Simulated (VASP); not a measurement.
# AlAs5 (P6/mmm) in VASP: single point with PBE

Aim: the single point of AlAs5 with PBE.

Program: VASP 6.6.1. These are calculated values, not measurements. Logs are shortened: lines on timing, memory, paths and dates and some standing lists are left out, and cuts for length are marked.

## (1) The cell of the first run

Symmetry: P6/mmm, No. 191, hexagonal system. The conventional cell has a = 5.080 Å, b = 5.080 Å, c = 5.308 Å, α = 90.00°, β = 90.00°, γ = 120.00°. Al (site symmetry 6/mmm) has 8 As at 2.65 to 2.93 Å within 3.5 Å. As (site symmetry -6m2) has 8 As at 2.65 to 2.93 Å within 3.5 Å. Within 3.5 Å of As (site symmetry -6m2) lie 5 As at 2.65 to 2.93 Å and 3 Al at 2.93 Å. Within 3.5 Å of As (site symmetry 6/mmm) lie 2 Al at 2.65 Å and 6 As at 2.93 Å.

The cell was generated, and may not be a known phase.

## (2) Single point, PBE

INCAR

```
SYSTEM = AlAs5
ALGO = Normal ; EDIFF = 1E-6
ENCUT = 500 ; GGA = PE
GGA_COMPAT = .FALSE. ; ISIF = 2
ISMEAR = 0 ; LASPH = .TRUE.
LCHARG = .TRUE. ; LELF = .TRUE.
LREAL = .FALSE. ; LVHAR = .TRUE.
LWAVE = .FALSE. ; NBANDS = 23
NELM = 120 ; PREC = Accurate
SIGMA = 0.1
```

KPOINTS

```
k-points
0
G
  6 6 4
  0 0 0
```

POSCAR

```
AlAs5
1.0
    5.0800323428      0.0000000000      0.0000000000
   -2.5400161714      4.3994370609      0.0000000000
    0.0000000000      0.0000000000      5.3081766287
Al As
1 5
Direct
    0.0000000000      0.0000000000      0.0000000000
    0.3333333333      0.6666666667      0.5000000000
    0.6666666667      0.3333333333      0.5000000000
    0.3333333333      0.6666666667      0.0000000000
    0.6666666667      0.3333333333      0.0000000000
    0.0000000000      0.0000000000      0.5000000000
```

Potentials or basis: VASP PAW PBE potentials, release 64 (Al, As).

Command:

```sh
cat potpaw_PBE.64/Al/POTCAR potpaw_PBE.64/As/POTCAR > POTCAR
mpirun -np 1 vasp_std > vasp.out
```

OUTCAR:

```text
SYSTEM = AlAs5
   EDIFF = 1E-6
   ENCUT = 500
   GGA = PE
   ISIF = 2
   ISMEAR = 0
   LASPH = .TRUE.
   LREAL = .FALSE.
   NELM = 120
   PREC = Accurate

 ion  position               nearest neighbor table
   1  0.000  0.000  0.000-   6 2.65   6 2.65   4 2.93   5 2.93   4 2.93   5 2.93   5 2.93   4 2.93

   2  0.333  0.667  0.500-   4 2.65   4 2.65
   3  0.667  0.333  0.500-   5 2.65   5 2.65
   4  0.333  0.667  0.000-   2 2.65   2 2.65   1 2.93   1 2.93   1 2.93
   5  0.667  0.333  0.000-   3 2.65   3 2.65   1 2.93   1 2.93   1 2.93
   6  0.000  0.000  0.500-   1 2.65   1 2.65

  LATTYP: Found a hexagonal cell.
 ALAT       =     5.0800323428
 C/A-ratio  =     1.0449100066

  Lattice vectors:

 A1 = (   5.0800323428,   0.0000000000,   0.0000000000)
 A2 = (  -2.5400161714,   4.3994370609,   0.0000000000)
 A3 = (   0.0000000000,   0.0000000000,   5.3081766287)

Analysis of symmetry for initial positions (statically):
=====================================================================
 Subroutine PRICEL returns:
 Original cell was already a primitive cell.

 Routine SETGRP: Setting up the symmetry group for a
 hexagonal supercell.

 Subroutine GETGRP returns: Found 24 space group operations
 (whereof 24 operations were pure point group operations)
 out of a pool of 24 trial point group operations.

The static configuration has the point symmetry D_6h.

Analysis of symmetry for dynamics (positions and initial velocities):
=====================================================================
 Subroutine PRICEL returns:
 Original cell was already a primitive cell.

 Routine SETGRP: Setting up the symmetry group for a
 hexagonal supercell.

 Subroutine GETGRP returns: Found 24 space group operations
 (whereof 24 operations were pure point group operations)
 out of a pool of 24 trial point group operations.

The dynamic configuration has the point symmetry D_6h.

 Subroutine INISYM returns: Found 24 space group operations
 (whereof 24 operations are pure point group operations),
 and found     1 'primitive' translations

----------------------------------------------------------------------------------------

                                     Primitive cell

  volume of cell :     118.6339

  direct lattice vectors                    reciprocal lattice vectors
     5.080032343  0.000000000  0.000000000     0.196849140  0.113650904  0.000000000
    -2.540016171  4.399437061  0.000000000     0.000000000  0.227301808  0.000000000
     0.000000000  0.000000000  5.308176629     0.000000000  0.000000000  0.188388607

  length of vectors
     5.080032343  5.080032343  5.308176629     0.227301808  0.227301808  0.188388607

  position of ions in fractional coordinates (direct lattice)
     0.000000000  0.000000000  0.000000000
     0.333333333  0.666666667  0.500000000
     0.666666667  0.333333333  0.500000000
     0.333333333  0.666666667  0.000000000
     0.666666667  0.333333333  0.000000000
     0.000000000  0.000000000  0.500000000

  ion indices of the primitive-cell ions
   primitive index   ion index
                 1           1
                 2           2
                 3           3
                 4           4
                 5           5
                 6           6

----------------------------------------------------------------------------------------

 KPOINTS: k-points

Automatic generation of k-mesh.
 Grid dimensions read from file:
 generate k-points for:    6    6    4

 Generating k-lattice:

  Cartesian coordinates                     Fractional coordinates (reciprocal lattice)
     0.032808190  0.018941817  0.000000000     0.166666667 -0.000000000  0.000000000
     0.000000000  0.037883635  0.000000000     0.000000000  0.166666667  0.000000000
     0.000000000  0.000000000  0.047097152     0.000000000  0.000000000  0.250000000

  Length of vectors
     0.037883635  0.037883635  0.047097152

  Shift w.r.t. Gamma in fractional coordinates (k-lattice)
     0.000000000  0.000000000  0.000000000

 Subroutine IBZKPT returns following result:
 ===========================================

 Found     21 irreducible k-points:

 Following reciprocal coordinates:
            Coordinates               Weight
  0.000000  0.000000  0.000000      1.000000
  0.166667 -0.000000  0.000000      6.000000
  0.333333  0.000000  0.000000      6.000000
  0.500000  0.000000  0.000000      3.000000
  0.166667  0.166667  0.000000      6.000000
  0.333333  0.166667  0.000000     12.000000
[... 13 lines left out ...]
  0.333333  0.166667  0.500000     12.000000
  0.333333  0.333333  0.500000      2.000000
   k-points           NKPTS =     21   k-points in BZ     NKDIM =     21   number of bands    NBANDS=     23
   number of dos      NEDOS =    301   number of ions     NIONS =      6
   total plane-waves  NPLWV =  64000
   dimension x,y,z NGX =    40 NGY =   40 NGZ =   40
   dimension x,y,z NGXF=    80 NGYF=   80 NGZF=   80
   ions per type =               1   5
   NGX,Y,Z   is equivalent  to a cutoff of  13.09, 13.09, 12.53 a.u.
   NGXF,Y,Z  is equivalent  to a cutoff of  26.18, 26.18, 25.06 a.u.
 SYSTEM =  AlAs5
   PREC   = accura    normal or accurate (medium, high low for compatibility)
   ISTART =      0    job   : 0-new  1-cont  2-samecut
   ICHARG =      2    charge: 1-file 2-atom 10-const
   ISPIN  =      1    spin polarized calculation?
   LNONCOLLINEAR =      F non collinear calculations
   LSORBIT =      F    spin-orbit coupling
   LASPH  =      T    aspherical Exc in radial PAW
   ENCUT  =  500.0 eV  36.75 Ry    6.06 a.u.   9.26  9.26  9.68*2*pi/ulx,y,z
   NELM   =    120;   NELMIN=  2; NELMDL= -5     # of ELM steps
   EDIFF  = 0.1E-05   stopping-criterion for ELM
   LREAL  =      F    real-space projection
   EDIFFG = 0.1E-04   stopping-criterion for IOM
   NSW    =      0    number of steps for IOM
   IBRION =     -1    ionic relax: 0-MD 1-quasi-New 2-CG
   NFREE  =      0    steps in history (QN), initial steepest desc. (CG)
   ISIF   =      2    stress and relaxation
   ISYM   =      2    0-nonsym 1-usesym 2-fastsym
   POTIM  = 0.5000    time-step for ionic-motion
   TEBEG  =    0.0;   TEEND  =   0.0 temperature during run
   PSTRESS=    0.0 pullay stress
   NELECT =      28.0000    total number of electrons
   NUPDOWN=      -1.0000    fix difference up-down
   EMIN   =  10.00;   EMAX   =-10.00  energy-range for DOS
   EFERMI =   0.00;   METHOD = LEGACY
   ISMEAR =     0;   SIGMA  =   0.10  broadening in eV -4-tet -1-fermi 0-gaus
   EFERMI_NEDOS =   21; number of points for ismear=-14 and -15
   IALGO  =     38    algorithm
   IMIX   =      4    mixing-type and parameters
     AMIX     =   0.40;   BMIX     =  1.00
     AMIX_MAG =   1.60;   BMIX_MAG =  1.00
  volume/ion in A,a.u.               =      19.77       133.43
  Fermi-wavevector in a.u.,A,eV,Ry     =   1.011714  1.911863 13.926457  1.023566
  Thomas-Fermi vector in A             =   2.144780
   LORBIT       =      0    0 simple, 1 ext, 2 COOP (PROOUT), +10 PAW based schemes
   GGA     = PE    functional components
   LHFCALC =     F    Hartree Fock is set to
   AEXX    =    0.0000 exact exchange contribution
   IVDW    =     0    specifies the selected vdW correction
   LEPSILON=     F    determine dielectric tensor
   LRPA    =     F    only Hartree local field effects (RPA)
 non-spin polarized calculation
 Gauss-broadening in eV      SIGMA  =   0.10
  energy-cutoff  :      500.00
  volume of cell :      118.63
 maximum number of plane-waves:      3036
 NGX is ok and might be reduce to    40

 number of electron      28.0000000 magnetization

 Free energy of the ion-electron system (eV)
  ---------------------------------------------------
  ext. energy  EPLUGINS =         0.00000000
  ---------------------------------------------------
  free energy    TOTEN  =       -26.06845979 eV

  energy without entropy =      -26.04892928  energy(sigma->0) =      -26.05869454

 E-fermi :   5.9477     XC(G=0): -10.3422

 val. band max:        5.8912590548   @ k =   0.3333   0.1667   0.5000
 cond. band min:       5.9515501639   @ k =   0.1667   0.1667   0.2500
 fundamental gap:      0.0602911090
 Fermi energy:         5.9477084981

 k-point     1 :       0.0000    0.0000    0.0000
  band No.  band energies     occupation
      1      -8.4674      2.00000
      2      -5.1510      2.00000
      3      -4.4344      2.00000
      4      -2.8914      2.00000
      5      -0.6670      2.00000
      6      -0.6227      2.00000
[... 15 lines left out ...]
     22      11.3225      0.00000
     23      11.3283      0.00000

 k-point     2 :       0.1667   -0.0000    0.0000
  band No.  band energies     occupation
      1      -8.2828      2.00000
      2      -5.0485      2.00000
      3      -4.7817      2.00000
      4      -3.2176      2.00000
      5      -1.0758      2.00000
      6      -0.4477      2.00000
[... 15 lines left out ...]
     22      11.5588      0.00000
     23      12.1256      0.00000

 k-point     3 :       0.3333    0.0000    0.0000
  band No.  band energies     occupation
      1      -7.7489      2.00000
      2      -5.7143      2.00000
      3      -4.7625      2.00000
      4      -3.6248      2.00000
      5      -1.9090      2.00000
      6      -0.0347      2.00000
[... 15 lines left out ...]
     22      11.1914      0.00000
     23      11.9444      0.00000

 k-point     4 :       0.5000    0.0000    0.0000
  band No.  band energies     occupation
      1      -7.1380      2.00000
      2      -6.5090      2.00000
      3      -4.6680      2.00000
      4      -3.6094      2.00000
      5      -2.4166      2.00000
      6      -0.2407      2.00000
[... 15 lines left out ...]
     22      11.9246      0.00000
     23      12.2916      0.00000

 k-point     5 :       0.1667    0.1667    0.0000
  band No.  band energies     occupation
      1      -7.9220      2.00000
      2      -5.3393      2.00000
      3      -4.9346      2.00000
      4      -3.6166      2.00000
      5      -1.7003      2.00000
      6      -0.1094      2.00000
[... 15 lines left out ...]
     22      11.3959      0.00000
     23      11.8210      0.00000

 k-point     6 :       0.3333    0.1667    0.0000
  band No.  band energies     occupation
      1      -7.2617      2.00000
      2      -6.1788      2.00000
      3      -5.0075      2.00000
      4      -3.5716      2.00000
      5      -2.4643      2.00000
      6       0.3430      2.00000
[... 15 lines left out ...]
     22      11.5360      0.00000
     23      12.2568      0.00000

 k-point     7 :       0.3333    0.3333    0.0000
  band No.  band energies     occupation
      1      -6.6329      2.00000
      2      -6.6329      2.00000
      3      -5.4154      2.00000
      4      -3.0844      2.00000
      5      -3.0844      2.00000
      6       0.2487      2.00000
[... 275 lines left out ...]
     22       9.7765      0.00000
     23      10.2247      0.00000

 k-point    18 :       0.5000    0.0000    0.5000
  band No.  band energies     occupation
      1      -5.9720      2.00000
      2      -5.8999      2.00000
      3      -5.8157      2.00000
      4      -4.9263      2.00000
      5      -3.8150      2.00000
      6      -0.2450      2.00000
[... 15 lines left out ...]
     22       9.4933      0.00000
     23       9.8462      0.00000

 k-point    19 :       0.1667    0.1667    0.5000
  band No.  band energies     occupation
      1      -7.0161      2.00000
      2      -6.4552      2.00000
      3      -4.1304      2.00000
      4      -4.1263      2.00000
      5      -3.9208      2.00000
      6      -0.0396      2.00000
[... 15 lines left out ...]
     22      10.4403      0.00000
     23      10.5809      0.00000

 k-point    20 :       0.3333    0.1667    0.5000
  band No.  band energies     occupation
      1      -6.2664      2.00000
      2      -5.9322      2.00000
      3      -5.1996      2.00000
      4      -4.8509      2.00000
      5      -4.3101      2.00000
      6      -0.7267      2.00000
[... 15 lines left out ...]
     22       9.3412      0.00000
     23      10.4109      0.00000

 k-point    21 :       0.3333    0.3333    0.5000
  band No.  band energies     occupation
      1      -5.4554      2.00000
      2      -5.4554      2.00000
      3      -5.4034      2.00000
      4      -5.4034      2.00000
      5      -5.1961      2.00000
      6      -1.1504      2.00000
[... 15 lines left out ...]
     22       9.1459      0.00000
     23      11.6298      0.00000

------------------------ aborting loop because EDIFF is reached ----------------------------------------

  FORCE on cell =-STRESS in cart. coord.  units (eV):
  Direction    XX          YY          ZZ          XY          YZ          ZX
  --------------------------------------------------------------------------------------
  -------------------------------------------------------------------------------------
  Total       -2.4307533     -2.4307533      1.5134989     -0.0000000      0.0000000      0.0000000
  in kB      -32.8278557    -32.8278557     20.4401338     -0.0000000      0.0000000      0.0000000
  external PRESSURE =     -15.0718592 kB  Pullay stress =       0.0000000 kB

 VOLUME and BASIS-vectors are now :
 -----------------------------------------------------------------------------
  energy-cutoff  :      500.00
  volume of cell :      118.63
      direct lattice vectors                 reciprocal lattice vectors
     5.080032343  0.000000000  0.000000000     0.196849140  0.113650904  0.000000000
    -2.540016171  4.399437061  0.000000000     0.000000000  0.227301808  0.000000000
     0.000000000  0.000000000  5.308176629     0.000000000  0.000000000  0.188388607

 POSITION                                       TOTAL-FORCE (eV/Angst)
 -----------------------------------------------------------------------------------
      0.00000      0.00000      0.00000        -0.000000      0.000000      0.000000
     -0.00000      2.93296      2.65409         0.000000     -0.000000      0.000000
      2.54002      1.46648      2.65409        -0.000000      0.000000      0.000000
     -0.00000      2.93296      0.00000        -0.000000      0.000000      0.000000
      2.54002      1.46648      0.00000        -0.000000      0.000000     -0.000000
      0.00000      0.00000      2.65409        -0.000000      0.000000      0.000000
 -----------------------------------------------------------------------------------
    total drift:                                0.000000     -0.000000      0.000000

  FREE ENERGIE OF THE ION-ELECTRON SYSTEM (eV)
  ---------------------------------------------------
  free  energy   TOTEN  =       -26.0684597904 eV

  energy  without entropy=      -26.0489292817  energy(sigma->0) =      -26.05869454
```

Run time: 34 s. Hardware: 1 thread of Intel Xeon 8481C, shared host; peak memory 0.25 GiB.

Results:

- Free energy: -26.0685 eV
- Pressure: -1.5 GPa
- Band gap on the k mesh: zero (bands 14 and 15 overlap by 2.34 eV)

Caveat: the stress differs along the axes, from -3 to 2 GPa.

The gap in the log of VASP goes by the Fermi energy; the results here count the filled bands.